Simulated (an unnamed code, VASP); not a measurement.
As: VASP beside the unnamed code

```
As
1.0
    -2.90484    2.90484    2.90484
     2.90484   -2.90484    2.90484
     5.80968    5.80968    0.00000
As
8
Direct
  0.03647 0.03647 0.03647
  0.53647 0.53647 0.53647
  0.28647 0.78647 0.21353
  0.78647 0.28647 0.71353
  0.75000 0.17705 0.25000
  0.25000 0.67705 0.75000
  0.42705 0.50000 0.00000
  0.92705 0.00000 0.50000
```

Alike in both runs: task single point; functional PBE; k mesh 4 × 4 × 2; occupations gaussian, width 0.1 eV; no spin polarisation.

|  | VASP | unnamed code |
| --- | --- | --- |
| version | VASP 6.6.1 | unnamed code |
| potentials or method | VASP PAW PBE potentials, release 64 (As) | scalar-relativistic, plane waves, PAW |
| plane-wave cutoff (eV) | 520 | 420 |
| valence electrons in the cell | 40 | 120 |

```tsv
	VASP	unnamed code	unnamed code less VASP
gap on the k mesh at the Fermi level (eV)	1.18	1.18	+0.006
least direct gap on the mesh (eV)	1.48	1.48	+0.008
rms of the force components (eV/Å)	0.065	0.054	-0.0112
```

Atom by atom the forces differ by 0.028 eV/Å (rms over components). VASP's potentials hold 40 valence electrons a cell and the unnamed code's 120, so a difference there can come from the potentials and not from the codes.

Run times:

|  | VASP | unnamed code |
| --- | --- | --- |
| wall time | not given | 21 s |
| run on | 1 core | 1 thread |
| processor | AMD EPYC 9R45 (Zen 5) | Intel Xeon at 2.5 GHz (Skylake/Cascade Lake) |
| launch command | `mpirun -np 1 vasp_std > vasp.out` | `dft run input.yaml --threads 1 --pin off --max-ram 2560MiB --backend cpu --events-out ev --progress --plain --runs-dir out` |

Each run was timed once on a shared host, so it is rough. A run may also have computed things that aren't shown. The unnamed code was a development build. These times show the scale of the cost.
